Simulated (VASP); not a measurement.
A run of VASP 6.6.1 is set up as follows.

INCAR

```
ALGO = Normal
EDIFF = 1E-6
EDIFFG = -0.04
ENCUT = 600
GGA = PE
IBRION = 2
ISIF = 3
ISMEAR = 0
LASPH = T
LCHARG = F
LREAL = F
LWAVE = F
NELM = 100
NSW = 90
PREC = Accurate
SIGMA = 0.1
```

Contents of KPOINTS:

```
k-points
0
Gamma
  6 6 2
```

Contents of POSCAR:

```
ZrAl2N3
1.0
    3.3395406100      0.0000000000      0.0000000000
   -1.6697703000      2.8921270000      0.0000000000
    0.0000000000      0.0000000000      8.1801704600
Zr Al N
1 2 3
Direct
    0.3333333300      0.6666666700      0.6666666700
    0.0000000000      0.0000000000      0.0000000000
    0.6666666700      0.3333333300      0.3333333300
    0.3333333300      0.6666666700      0.9166666700
    0.6666666700      0.3333333300      0.5833333300
    0.0000000000      0.0000000000      0.2500000000
```

Potentials or basis: VASP PAW PBE potentials, release 64 (Zr_sv, Al, N).

Command:

```sh
$ cat potpaw_PBE.64/Zr_sv/POTCAR potpaw_PBE.64/Al/POTCAR potpaw_PBE.64/N/POTCAR > POTCAR
$ mpirun -np 1 vasp_std > vasp.out
```

(1) Estimate the space group after relaxing (to 0.1 Å).

(2) Predict the relaxed cell.

Answers

(1) P3m1 (No. 156).

(2) a = 3.251 Å, b = 3.251 Å, c = 8.066 Å, α = 90.00°, β = 90.00°, γ = 120.00°.

Caveat: an odd number of electrons without spin polarisation forces a metal; a magnetic or distorted state may lie lower.

Timing: the PBE cell relaxation behind this (6 atoms in its input) took 5.4 min on one MPI rank of Intel Xeon 8259CL. The host was shared with other jobs.
